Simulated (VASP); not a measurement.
# PrBe3Si (P-6m2) in VASP: single point with PBE

Aim: the single point of PrBe3Si with PBE.

Everything below comes from runs of VASP 6.6.1. Logs are shortened: lines on timing, memory, paths and dates and some standing lists are left out, and cuts for length are marked.

**1. The cell of the first run**

It takes space group P-6m2 (No. 187, hexagonal). Conventional cell: a = 4.582 Å, b = 4.582 Å, c = 7.432 Å, α = 90.00°, β = 90.00°, γ = 120.00°. Pr (site symmetry -6m2) has 3 Si at 2.65 Å and 2 Be at 2.74 Å within 3.5 Å. Within 2.6 Å of Be (site symmetry 3m) lie 1 Be at 1.96 Å. Be (site symmetry -6m2) has 6 Be at 2.82 Å within 3.7 Å. Within 3.5 Å of Si (site symmetry -6m2) lie 3 Pr at 2.65 Å.

**2. Single point, PBE**

INCAR

```
  PREC = Accurate
  ENCUT = 600
  EDIFF = 1E-6
  ISMEAR = 0
  SIGMA = 0.2
  LREAL = F
  LASPH = T
  NELM = 200
  ALGO = Normal
  ISIF = 2
  LWAVE = F
  LCHARG = F
  GGA = PE
  NBANDS = 20
  GGA_COMPAT = F
  LMAXMIX = 6
```

KPOINTS

```
Automatic mesh
0
Gamma
  5 5 3
```

POSCAR

```
PrBe3Si
1.0
    4.5822329028      0.0000000000      0.0000000000
   -2.2911164514      3.9683300999      0.0000000000
    0.0000000000      0.0000000000      7.4322837474
Pr Be Si
1 3 1
Direct
    0.6666666667      0.3333333333      0.5000000000
    0.6666666667      0.3333333333      0.1316193260
    0.6666666667      0.3333333333      0.8683806740
    0.0000000000      0.0000000000      0.0000000000
    0.0000000000      0.0000000000      0.5000000000
```

Potentials or basis: VASP PAW PBE potentials, release 64 (Pr, Be, Si).

The run is started by

```bash
$ cat potpaw_PBE.64/Pr/POTCAR potpaw_PBE.64/Be/POTCAR potpaw_PBE.64/Si/POTCAR > POTCAR
$ mpirun -np 1 vasp_std > vasp.out
```

OUTCAR:

```text
PREC = Accurate
   ENCUT = 600
   EDIFF = 1E-6
   ISMEAR = 0
   LREAL = F
   LASPH = T
   NELM = 200
   ISIF = 2
   GGA = PE

 ion  position               nearest neighbor table
   1  0.667  0.333  0.500-   5 2.65   5 2.65   5 2.65   2 2.74   3 2.74
   2  0.667  0.333  0.132-   3 1.96   1 2.74
   3  0.667  0.333  0.868-   2 1.96   1 2.74
   4  0.000  0.000  0.000-
   5  0.000  0.000  0.500-   1 2.65   1 2.65   1 2.65

  LATTYP: Found a hexagonal cell.
 ALAT       =     4.5822329028
 C/A-ratio  =     1.6219786085

  Lattice vectors:

 A1 = (   4.5822329028,   0.0000000000,   0.0000000000)
 A2 = (  -2.2911164514,   3.9683300999,   0.0000000000)
 A3 = (   0.0000000000,   0.0000000000,   7.4322837474)

Analysis of symmetry for initial positions (statically):
=====================================================================
 Subroutine PRICEL returns:
 Original cell was already a primitive cell.

 Routine SETGRP: Setting up the symmetry group for a
 hexagonal supercell.

 Subroutine GETGRP returns: Found 12 space group operations
 (whereof 12 operations were pure point group operations)
 out of a pool of 24 trial point group operations.

The static configuration has the point symmetry D_3h.

Analysis of symmetry for dynamics (positions and initial velocities):
=====================================================================
 Subroutine PRICEL returns:
 Original cell was already a primitive cell.

 Routine SETGRP: Setting up the symmetry group for a
 hexagonal supercell.

 Subroutine GETGRP returns: Found 12 space group operations
 (whereof 12 operations were pure point group operations)
 out of a pool of 24 trial point group operations.

The dynamic configuration has the point symmetry D_3h.

 Subroutine INISYM returns: Found 12 space group operations
 (whereof 12 operations are pure point group operations),
 and found     1 'primitive' translations

----------------------------------------------------------------------------------------

[... 76 lines left out ...]
   ICHARG =      2    charge: 1-file 2-atom 10-const
   ISPIN  =      1    spin polarized calculation?
   LNONCOLLINEAR =      F non collinear calculations
   LSORBIT =      F    spin-orbit coupling
   LASPH  =      T    aspherical Exc in radial PAW
   ENCUT  =  600.0 eV  44.10 Ry    6.64 a.u.   9.15  9.15 14.84*2*pi/ulx,y,z
   NELM   =    200;   NELMIN=  2; NELMDL= -5     # of ELM steps
   EDIFF  = 0.1E-05   stopping-criterion for ELM
   LREAL  =      F    real-space projection
   EDIFFG = 0.1E-04   stopping-criterion for IOM
   NSW    =      0    number of steps for IOM
   IBRION =     -1    ionic relax: 0-MD 1-quasi-New 2-CG
   NFREE  =      0    steps in history (QN), initial steepest desc. (CG)
   ISIF   =      2    stress and relaxation
   ISYM   =      2    0-nonsym 1-usesym 2-fastsym
   POTIM  = 0.5000    time-step for ionic-motion
   TEBEG  =    0.0;   TEEND  =   0.0 temperature during run
   PSTRESS=    0.0 pullay stress
   NELECT =      23.0000    total number of electrons
   NUPDOWN=      -1.0000    fix difference up-down
   EMIN   =  10.00;   EMAX   =-10.00  energy-range for DOS
   EFERMI =   0.00;   METHOD = LEGACY
   ISMEAR =     0;   SIGMA  =   0.20  broadening in eV -4-tet -1-fermi 0-gaus
   EFERMI_NEDOS =   21; number of points for ismear=-14 and -15
   IALGO  =     38    algorithm
   IMIX   =      4    mixing-type and parameters
     AMIX     =   0.40;   BMIX     =  1.00
     AMIX_MAG =   1.60;   BMIX_MAG =  1.00
  volume/ion in A,a.u.               =      27.03       182.40
  Fermi-wavevector in a.u.,A,eV,Ry     =   0.907225  1.714407 11.198374  0.823057
  Thomas-Fermi vector in A             =   2.031007
   LORBIT       =      0    0 simple, 1 ext, 2 COOP (PROOUT), +10 PAW based schemes
   GGA     = PE    functional components
   LHFCALC =     F    Hartree Fock is set to
   AEXX    =    0.0000 exact exchange contribution
   IVDW    =     0    specifies the selected vdW correction
   LEPSILON=     F    determine dielectric tensor
   LRPA    =     F    only Hartree local field effects (RPA)
 non-spin polarized calculation
 Gauss-broadening in eV      SIGMA  =   0.20
  energy-cutoff  :      600.00
  volume of cell :      135.15
 maximum number of plane-waves:      4517
 NGX is ok and might be reduce to    40
   NGX = 19   NGY = 19   NGZ = 29

 number of electron      23.0000001 magnetization

 Free energy of the ion-electron system (eV)
  ---------------------------------------------------
  ext. energy  EPLUGINS =         0.00000000
  ---------------------------------------------------
  free energy    TOTEN  =       -14.01212955 eV

  energy without entropy =      -13.74093973  energy(sigma->0) =      -13.87653464

 E-fermi :   1.6464     XC(G=0):  -7.9307

 val. band max:        1.6365517574   @ k =   0.4000   0.2000   0.0000
 cond. band min:       1.6572300662   @ k =   0.0000   0.0000   0.0000
 fundamental gap:      0.0206783088
 Fermi energy:         1.6463726183

 k-point     1 :       0.0000    0.0000    0.0000
  band No.  band energies     occupation
      1     -33.8066      2.00000
      2     -15.9397      2.00000
      3     -15.9397      2.00000
      4     -15.8708      2.00000
      5      -5.2556      2.00000
      6      -3.1745      2.00000
[... 219 lines left out ...]
     19       2.7635      0.00000
     20       3.5595      0.00000

------------------------ aborting loop because EDIFF is reached ----------------------------------------

  FORCE on cell =-STRESS in cart. coord.  units (eV):
  Direction    XX          YY          ZZ          XY          YZ          ZX
  --------------------------------------------------------------------------------------
  -------------------------------------------------------------------------------------
  Total       -1.9266906     -1.9266906     -0.4324160      0.0000000     -0.0000000      0.0000000
  in kB      -22.8410117    -22.8410117     -5.1263127      0.0000000     -0.0000000      0.0000000
  external PRESSURE =     -16.9361120 kB  Pullay stress =       0.0000000 kB

 VOLUME and BASIS-vectors are now :
 -----------------------------------------------------------------------------
  energy-cutoff  :      600.00
  volume of cell :      135.15
      direct lattice vectors                 reciprocal lattice vectors
     4.582232903  0.000000000  0.000000000     0.218234215  0.125997583  0.000000000
    -2.291116451  3.968330100  0.000000000     0.000000000  0.251995165  0.000000000
     0.000000000  0.000000000  7.432283747     0.000000000  0.000000000  0.134548146

 POSITION                                       TOTAL-FORCE (eV/Angst)
 -----------------------------------------------------------------------------------
      2.29112      1.32278      3.71614         0.000000      0.000000      0.000000
      2.29112      1.32278      0.97823        -0.000000     -0.000000      0.062266
      2.29112      1.32278      6.45405        -0.000000     -0.000000     -0.062266
      0.00000      0.00000      0.00000        -0.000000     -0.000000      0.000000
      0.00000      0.00000      3.71614         0.000000     -0.000000      0.000000
 -----------------------------------------------------------------------------------
    total drift:                               -0.000000      0.000000      0.000000

  FREE ENERGIE OF THE ION-ELECTRON SYSTEM (eV)
  ---------------------------------------------------
  free  energy   TOTEN  =       -14.0121295482 eV

  energy  without entropy=      -13.7409397272  energy(sigma->0) =      -13.87653464
```

Run time: 1.8 min. Hardware: 1 thread of Intel Xeon 8259CL, shared host; peak memory 0.31 GiB.

What came out:

```
Free energy   : -14.0121 eV
Pressure      : -1.7 GPa
Largest force : 0.062 eV/Å
```

Forces on the atoms (eV/Å):
```
Pr   0.000  0.000  0.000
Be   0.000  0.000  0.062
Be   0.000  0.000 -0.062
Be   0.000  0.000  0.000
Si   0.000  0.000  0.000
```

Caveat: spin-orbit coupling is left out, which moves the levels of the heavy elements; without U or exact exchange the f levels are misplaced, which can close gaps and shift moments and volumes. Spin polarisation is off, so any magnetic state and its effect on volume and gap are missing.
